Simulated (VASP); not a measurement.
# CdSe (P4/mmm) in VASP: further runs

Runs on CdSe. Level: PBE. Tasks: single point, relaxation of cell and atoms.

Program: VASP 6.6.1. These are calculated values, not measurements. Logs are shortened: lines on timing, memory, paths and dates and some standing lists are left out, and cuts for length are marked.

## 1. The cell of the first run

It takes space group P4/mmm (No. 123, tetragonal). Conventional cell: a = 3.707 Å, b = 3.707 Å, c = 4.123 Å, α = 90.00°, β = 90.00°, γ = 90.00°. Cd (site symmetry 4/mmm) has 2 Se at 2.06 Å within 2.7 Å. Se (site symmetry 4/mmm) has 2 Cd at 2.06 Å within 2.7 Å.

The cell was generated, and may not be a known phase.

## 2. Single point, PBE

Contents of INCAR:

```
SYSTEM = CdSe
ALGO = Normal ; EDIFF = 1E-7
ENCUT = 520 ; GGA = PE
ISIF = 2 ; ISMEAR = 0
LASPH = .True. ; LCHARG = .False.
LREAL = .False. ; LWAVE = .False.
NBANDS = 16 ; NELM = 100
PREC = Accurate ; SIGMA = 0.1
```

Contents of KPOINTS:

```
k-points
0
Gamma
  6 6 4
  0 0 0
```

Contents of POSCAR:

```
CdSe
1.0
    3.7071534200      0.0000000000      0.0000000000
    0.0000000000      3.7071534200      0.0000000000
    0.0000000000      0.0000000000      4.1227150400
Cd Se
1 1
Direct
    0.0000000000      0.0000000000      0.0000000000
    0.0000000000      0.0000000000      0.5000000000
```

Potentials or basis: VASP PAW PBE potentials, release 64 (Cd, Se).

Run with:

```
$ cat potpaw_PBE.64/Cd/POTCAR potpaw_PBE.64/Se/POTCAR > POTCAR
$ mpirun -np 1 vasp_std > vasp.out
```

OUTCAR:

```text
SYSTEM = CdSe
   EDIFF = 1E-7
   ENCUT = 520
   GGA = PE
   ISIF = 2
   ISMEAR = 0
   LASPH = .True.
   LREAL = .False.
   NELM = 100
   PREC = Accurate

 ion  position               nearest neighbor table
   1  0.000  0.000  0.000-   2 2.06   2 2.06
   2  0.000  0.000  0.500-   1 2.06   1 2.06

  LATTYP: Found a simple tetragonal cell.
 ALAT       =     3.7071534200
 C/A-ratio  =     1.1120972274

  Lattice vectors:

 A1 = (   3.7071534200,   0.0000000000,   0.0000000000)
 A2 = (   0.0000000000,   3.7071534200,   0.0000000000)
 A3 = (   0.0000000000,   0.0000000000,   4.1227150400)

Analysis of symmetry for initial positions (statically):
=====================================================================
 Subroutine PRICEL returns:
 Original cell was already a primitive cell.

 Routine SETGRP: Setting up the symmetry group for a
 simple tetragonal supercell.

 Subroutine GETGRP returns: Found 16 space group operations
 (whereof 16 operations were pure point group operations)
 out of a pool of 16 trial point group operations.

The static configuration has the point symmetry D_4h.

Analysis of symmetry for dynamics (positions and initial velocities):
=====================================================================
 Subroutine PRICEL returns:
 Original cell was already a primitive cell.

 Routine SETGRP: Setting up the symmetry group for a
 simple tetragonal supercell.

 Subroutine GETGRP returns: Found 16 space group operations
 (whereof 16 operations were pure point group operations)
 out of a pool of 16 trial point group operations.

The dynamic configuration has the point symmetry D_4h.

 Subroutine INISYM returns: Found 16 space group operations
 (whereof 16 operations are pure point group operations),
 and found     1 'primitive' translations

----------------------------------------------------------------------------------------

                                     Primitive cell

  volume of cell :      56.6584

  direct lattice vectors                    reciprocal lattice vectors
     3.707153420  0.000000000  0.000000000     0.269748750  0.000000000  0.000000000
     0.000000000  3.707153420  0.000000000     0.000000000  0.269748750  0.000000000
     0.000000000  0.000000000  4.122715040     0.000000000  0.000000000  0.242558603

  length of vectors
     3.707153420  3.707153420  4.122715040     0.269748750  0.269748750  0.242558603

  position of ions in fractional coordinates (direct lattice)
     0.000000000  0.000000000  0.000000000
     0.000000000  0.000000000  0.500000000

  ion indices of the primitive-cell ions
   primitive index   ion index
                 1           1
                 2           2

----------------------------------------------------------------------------------------

 KPOINTS: k-points

Automatic generation of k-mesh.
 Grid dimensions read from file:
 generate k-points for:    6    6    4

 Generating k-lattice:

  Cartesian coordinates                     Fractional coordinates (reciprocal lattice)
     0.044958125  0.000000000  0.000000000     0.166666667  0.000000000  0.000000000
     0.000000000  0.044958125  0.000000000     0.000000000  0.166666667  0.000000000
     0.000000000  0.000000000  0.060639651     0.000000000  0.000000000  0.250000000

  Length of vectors
     0.044958125  0.044958125  0.060639651

  Shift w.r.t. Gamma in fractional coordinates (k-lattice)
     0.000000000  0.000000000  0.000000000

 Subroutine IBZKPT returns following result:
 ===========================================

 Found     30 irreducible k-points:

 Following reciprocal coordinates:
            Coordinates               Weight
  0.000000  0.000000  0.000000      1.000000
  0.166667  0.000000  0.000000      4.000000
  0.333333  0.000000  0.000000      4.000000
  0.500000  0.000000  0.000000      2.000000
  0.166667  0.166667  0.000000      4.000000
  0.333333  0.166667  0.000000      8.000000
[... 16 lines left out ...]
  0.333333  0.000000  0.500000      4.000000
  0.500000  0.000000  0.500000      2.000000
 [... further k-points ...]
   k-points           NKPTS =     30   k-points in BZ     NKDIM =     30   number of bands    NBANDS=     16
   number of dos      NEDOS =    301   number of ions     NIONS =      2
   total plane-waves  NPLWV =  25088
   dimension x,y,z NGX =    28 NGY =   28 NGZ =   32
   dimension x,y,z NGXF=    56 NGYF=   56 NGZF=   64
   ions per type =               1   1
   NGX,Y,Z   is equivalent  to a cutoff of  12.56, 12.56, 12.90 a.u.
   NGXF,Y,Z  is equivalent  to a cutoff of  25.11, 25.11, 25.81 a.u.
 SYSTEM =  CdSe
   PREC   = accura    normal or accurate (medium, high low for compatibility)
   ISTART =      0    job   : 0-new  1-cont  2-samecut
   ICHARG =      2    charge: 1-file 2-atom 10-const
   ISPIN  =      1    spin polarized calculation?
   LNONCOLLINEAR =      F non collinear calculations
   LSORBIT =      F    spin-orbit coupling
   LASPH  =      T    aspherical Exc in radial PAW
   ENCUT  =  520.0 eV  38.22 Ry    6.18 a.u.   6.89  6.89  7.67*2*pi/ulx,y,z
   NELM   =    100;   NELMIN=  2; NELMDL= -5     # of ELM steps
   EDIFF  = 0.1E-06   stopping-criterion for ELM
   LREAL  =      F    real-space projection
   EDIFFG = 0.1E-05   stopping-criterion for IOM
   NSW    =      0    number of steps for IOM
   IBRION =     -1    ionic relax: 0-MD 1-quasi-New 2-CG
   NFREE  =      0    steps in history (QN), initial steepest desc. (CG)
   ISIF   =      2    stress and relaxation
   ISYM   =      2    0-nonsym 1-usesym 2-fastsym
   POTIM  = 0.5000    time-step for ionic-motion
   TEBEG  =    0.0;   TEEND  =   0.0 temperature during run
   PSTRESS=    0.0 pullay stress
   NELECT =      18.0000    total number of electrons
   NUPDOWN=      -1.0000    fix difference up-down
   EMIN   =  10.00;   EMAX   =-10.00  energy-range for DOS
   EFERMI =   0.00;   METHOD = LEGACY
   ISMEAR =     0;   SIGMA  =   0.10  broadening in eV -4-tet -1-fermi 0-gaus
   EFERMI_NEDOS =   21; number of points for ismear=-14 and -15
   IALGO  =     38    algorithm
   IMIX   =      4    mixing-type and parameters
     AMIX     =   0.40;   BMIX     =  1.00
     AMIX_MAG =   1.60;   BMIX_MAG =  1.00
  volume/ion in A,a.u.               =      28.33       191.17
  Fermi-wavevector in a.u.,A,eV,Ry     =   1.117063  2.110942 16.977743  1.247829
  Thomas-Fermi vector in A             =   2.253682
   LORBIT       =      0    0 simple, 1 ext, 2 COOP (PROOUT), +10 PAW based schemes
   GGA     = PE    functional components
   LHFCALC =     F    Hartree Fock is set to
   AEXX    =    0.0000 exact exchange contribution
   IVDW    =     0    specifies the selected vdW correction
   LEPSILON=     F    determine dielectric tensor
   LRPA    =     F    only Hartree local field effects (RPA)
 non-spin polarized calculation
 Gauss-broadening in eV      SIGMA  =   0.10
  energy-cutoff  :      520.00
  volume of cell :       56.66
 maximum number of plane-waves:      1542
 NGX is ok and might be reduce to    28

 number of electron      18.0000007 magnetization

 Free energy of the ion-electron system (eV)
  ---------------------------------------------------
  ext. energy  EPLUGINS =         0.00000000
  ---------------------------------------------------
  free energy    TOTEN  =        -0.85514152 eV

  energy without entropy =       -0.85011735  energy(sigma->0) =       -0.85262944

 E-fermi :   2.0045     XC(G=0):  -8.7150

 val. band max:        1.9906533785   @ k =   0.1667   0.0000   0.5000
 cond. band min:       2.0124809157   @ k =   0.5000   0.1667   0.5000
 fundamental gap:      0.0218275372
 Fermi energy:         2.0044634714

 k-point     1 :       0.0000    0.0000    0.0000
  band No.  band energies     occupation
      1     -13.9219      2.00000
      2      -8.3271      2.00000
      3      -8.3271      2.00000
      4      -7.9550      2.00000
      5      -7.6834      2.00000
      6      -7.2915      2.00000
[... 8 lines left out ...]
     15      12.2783      0.00000
     16      14.9128      0.00000

 k-point     2 :       0.1667    0.0000    0.0000
  band No.  band energies     occupation
      1     -13.8783      2.00000
      2      -8.3515      2.00000
      3      -8.3251      2.00000
      4      -7.9189      2.00000
      5      -7.7020      2.00000
      6      -7.1806      2.00000
[... 8 lines left out ...]
     15      11.4829      0.00000
     16      14.3574      0.00000

 k-point     3 :       0.3333    0.0000    0.0000
  band No.  band energies     occupation
      1     -13.7892      2.00000
      2      -8.3992      2.00000
      3      -8.3210      2.00000
      4      -7.8604      2.00000
      5      -7.7389      2.00000
      6      -6.8904      2.00000
[... 8 lines left out ...]
     15      12.2620      0.00000
     16      13.0071      0.00000

 k-point     4 :       0.5000    0.0000    0.0000
  band No.  band energies     occupation
      1     -13.7436      2.00000
      2      -8.4225      2.00000
      3      -8.3190      2.00000
      4      -7.8363      2.00000
      5      -7.7571      2.00000
      6      -6.6968      2.00000
[... 8 lines left out ...]
     15      11.4810      0.00000
     16      12.8319      0.00000

 k-point     5 :       0.1667    0.1667    0.0000
  band No.  band energies     occupation
      1     -13.8359      2.00000
      2      -8.3506      2.00000
      3      -8.3478      2.00000
      4      -7.8749      2.00000
      5      -7.7234      2.00000
      6      -7.0784      2.00000
[... 8 lines left out ...]
     15      11.3038      0.00000
     16      12.4034      0.00000

 k-point     6 :       0.3333    0.1667    0.0000
  band No.  band energies     occupation
      1     -13.7492      2.00000
      2      -8.3963      2.00000
      3      -8.3445      2.00000
      4      -7.8020      2.00000
      5      -7.7648      2.00000
      6      -6.8074      2.00000
[... 8 lines left out ...]
     15      11.6166      0.00000
     16      12.8704      0.00000

 k-point     7 :       0.5000    0.1667    0.0000
  band No.  band energies     occupation
      1     -13.7048      2.00000
      2      -8.4193      2.00000
      3      -8.3422      2.00000
      4      -7.7851      2.00000
      5      -7.7718      2.00000
      6      -6.6249      2.00000
[... 8 lines left out ...]
     15      12.0862      0.00000
     16      13.0966      0.00000

 k-point     8 :       0.3333    0.3333    0.0000
  band No.  band energies     occupation
      1     -13.6675      2.00000
      2      -8.3918      2.00000
      3      -8.3892      2.00000
      4      -7.8150      2.00000
      5      -7.6973      2.00000
      6      -6.5824      2.00000
[... 8 lines left out ...]
     15      11.6357      0.00000
     16      13.9825      0.00000

 k-point     9 :       0.5000    0.3333    0.0000
  band No.  band energies     occupation
      1     -13.6258      2.00000
      2      -8.4130      2.00000
      3      -8.3876      2.00000
      4      -7.8394      2.00000
      5      -7.6518      2.00000
      6      -6.4276      2.00000
[... 8 lines left out ...]
     15      11.6767      0.00000
     16      14.2989      0.00000
[... 172 lines left out ...]
 k-point    19 :       0.5000    0.3333    0.2500
  band No.  band energies     occupation
      1     -12.9338      2.00000
      2      -8.5976      2.00000
      3      -8.5632      2.00000
      4      -8.0443      2.00000
      5      -7.8340      2.00000
      6      -7.6437      2.00000
[... 8 lines left out ...]
     15      12.9812      0.00000
     16      13.1950      0.00000

 k-point    20 :       0.5000    0.5000    0.2500
  band No.  band energies     occupation
      1     -12.8909      2.00000
      2      -8.5915      2.00000
      3      -8.5915      2.00000
      4      -7.9861      2.00000
      5      -7.8598      2.00000
      6      -7.5964      2.00000
[... 8 lines left out ...]
     15      13.4583      0.00000
     16      13.4583      0.00000

 k-point    21 :       0.0000    0.0000    0.5000
  band No.  band energies     occupation
      1     -11.8030      2.00000
      2     -10.5527      2.00000
      3      -8.5972      2.00000
      4      -8.5972      2.00000
      5      -7.9439      2.00000
      6      -7.6798      2.00000
[... 8 lines left out ...]
     15      11.6921      0.00000
     16      12.7653      0.00000

 k-point    22 :       0.1667    0.0000    0.5000
  band No.  band energies     occupation
      1     -11.7288      2.00000
      2     -10.5483      2.00000
      3      -8.6398      2.00000
      4      -8.5933      2.00000
      5      -7.9055      2.00000
      6      -7.6978      2.00000
[... 8 lines left out ...]
     15      12.9807      0.00000
     16      13.1535      0.00000

 k-point    23 :       0.3333    0.0000    0.5000
  band No.  band energies     occupation
      1     -11.5691      2.00000
      2     -10.5397      2.00000
      3      -8.7346      2.00000
      4      -8.5853      2.00000
      5      -7.8328      2.00000
      6      -7.7335      2.00000
[... 8 lines left out ...]
     15      12.8002      0.00000
     16      13.4678      0.00000

 k-point    24 :       0.5000    0.0000    0.5000
  band No.  band energies     occupation
      1     -11.4824      2.00000
      2     -10.5353      2.00000
      3      -8.7880      2.00000
      4      -8.5814      2.00000
      5      -7.7983      2.00000
      6      -7.7512      2.00000
[... 8 lines left out ...]
     15      12.2090      0.00000
     16      13.6310      0.00000

 [... further k-points ...]

------------------------ aborting loop because EDIFF is reached ----------------------------------------

  FORCE on cell =-STRESS in cart. coord.  units (eV):
  Direction    XX          YY          ZZ          XY          YZ          ZX
  --------------------------------------------------------------------------------------
  -------------------------------------------------------------------------------------
  Total        1.6256432      1.6256432     35.7273713      0.0000000      0.0000000      0.0000000
  in kB       45.9696681     45.9696681   1010.2926848      0.0000000      0.0000000      0.0000000
  external PRESSURE =     367.4106737 kB  Pullay stress =       0.0000000 kB

 VOLUME and BASIS-vectors are now :
 -----------------------------------------------------------------------------
  energy-cutoff  :      520.00
  volume of cell :       56.66
      direct lattice vectors                 reciprocal lattice vectors
     3.707153420  0.000000000  0.000000000     0.269748750  0.000000000  0.000000000
     0.000000000  3.707153420  0.000000000     0.000000000  0.269748750  0.000000000
     0.000000000  0.000000000  4.122715040     0.000000000  0.000000000  0.242558603

 POSITION                                       TOTAL-FORCE (eV/Angst)
 -----------------------------------------------------------------------------------
      0.00000      0.00000      0.00000         0.000000      0.000000      0.000000
      0.00000      0.00000      2.06136         0.000000      0.000000      0.000000
 -----------------------------------------------------------------------------------
    total drift:                               -0.000000     -0.000000     -0.000000

  FREE ENERGIE OF THE ION-ELECTRON SYSTEM (eV)
  ---------------------------------------------------
  free  energy   TOTEN  =        -0.8551415188 eV

  energy  without entropy=       -0.8501173523  energy(sigma->0) =       -0.85262944
```

Run time: 9.9 s. Hardware: 1 thread of Intel Xeon 6975P-C (Granite Rapids), shared host; peak memory 0.17 GiB.

Results:

```yaml
Free_energy: -0.8551 eV
Pressure: 36.7 GPa
Band_gap_on_the_k_mesh: zero (bands 9 and 10 overlap by 0.55 eV)
```

Caveat: the k points lie up to 0.38 Å⁻¹ apart, too coarse for converged energies and pressures of a metal; semilocal functionals underestimate gaps, and a narrow one can read as zero.

[end of part 1 of 2]

The gap in the log of VASP goes by the Fermi energy; the results here count the filled bands.